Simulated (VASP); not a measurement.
Write the native input for VASP 6.6.1 that does the following.

```
Task                   : relaxation of cell and atoms
Functional             : r2SCAN
Potentials or basis    : VASP PAW PBE potentials, release 64 (S, H, Li_sv)
Cutoff                 : 600 eV
k mesh                 : 6 × 6 × 6
Occupations            : gaussian, width 0.02 eV
Spin                   : no spin polarisation
Dipole correction      : no
Further INCAR settings : ALGO = Normal; EDIFF = 1e-07; IBRION = 2; EDIFFG = -0.005; NSW = 70; ISIF = 3
```

The system is Li3HS.

```
S H Li
1.0
     3.80117    0.00000    0.00000
     0.00000    3.80117    0.00000
     0.00000    0.00000    3.80117
S H Li
1 1 3
Direct
  0.50000 0.50000 0.50000
  0.00000 0.00000 0.00000
  0.50000 0.00000 0.00000
  0.00000 0.50000 0.00000
  0.00000 0.00000 0.50000
```

The input as run:

POSCAR

```
Li3HS
1.0
    3.8011716747      0.0000000000      0.0000000000
    0.0000000000      3.8011716747      0.0000000000
    0.0000000000      0.0000000000      3.8011716747
S H Li
1 1 3
Direct
    0.5000000000      0.5000000000      0.5000000000
    0.0000000000      0.0000000000      0.0000000000
    0.5000000000      0.0000000000      0.0000000000
    0.0000000000      0.5000000000      0.0000000000
    0.0000000000      0.0000000000      0.5000000000
```

INCAR.step1

```
SYSTEM = Li3HS
  ALGO = Normal
  EDIFF = 1E-4
  ENCUT = 600
  GGA = PE
  ISMEAR = 0
  LASPH = .True.
  LCHARG = .False.
  LREAL = .False.
  LWAVE = .True.
  NELM = 100
  PREC = Accurate
  SIGMA = 0.02
```

INCAR.step2

```
SYSTEM = Li3HS
  ALGO = Normal
  EDIFF = 1E-7
  EDIFFG = -0.005
  ENCUT = 600
  IBRION = 2
  ISIF = 3
  ISMEAR = 0
  ISTART = 1
  LASPH = .True.
  LCHARG = .False.
  LMIXTAU = .True.
  LREAL = .False.
  LWAVE = .False.
  METAGGA = R2SCAN
  NELM = 100
  NSW = 70
  PREC = Accurate
  SIGMA = 0.02
```

KPOINTS

```
k-points
0
Gamma
  6 6 6
  0 0 0
```

Potentials or basis: VASP PAW PBE potentials, release 64 (S, H, Li_sv).

The run is started by

```sh
$ cat potpaw_PBE.64/S/POTCAR potpaw_PBE.64/H/POTCAR potpaw_PBE.64/Li_sv/POTCAR > POTCAR
$ cp INCAR.step1 INCAR
$ mpirun -np 1 vasp_std > vasp.out
$ cp INCAR.step2 INCAR
$ mpirun -np 1 vasp_std > vasp.out
```

It gave:

| Property | Result |
| --- | --- |
| Relaxed volume | 10.82 Å³/atom |
| Relaxed cell | a = 3.783 Å, b = 3.783 Å, c = 3.783 Å, α = 90.00°, β = 90.00°, γ = 90.00° |
| Space group after relaxing (to 0.1 Å) | Pm-3m (No. 221) |
| Energy gained by relaxing | 0.3 meV/atom |
| Ionic steps | 5 |
| Pressure after relaxing | 0.0 GPa |
| Band gap on the k mesh | 5.08 eV (least direct gap 5.53 eV) |

Caveat: the cutoff is under 1.25 times the usual one of these potentials, so pressure, stress and relaxed cells hold a basis-set (Pulay) error; the PAW data sets were made with another functional, which shifts forces and pressure a little.

Run time: 3.9 min on 1 thread of Intel(R) Xeon(R) Platinum 8259CL CPU @ 2.50GHz (Skylake/Cascade Lake), on a shared host, peak memory 0.18 GiB.
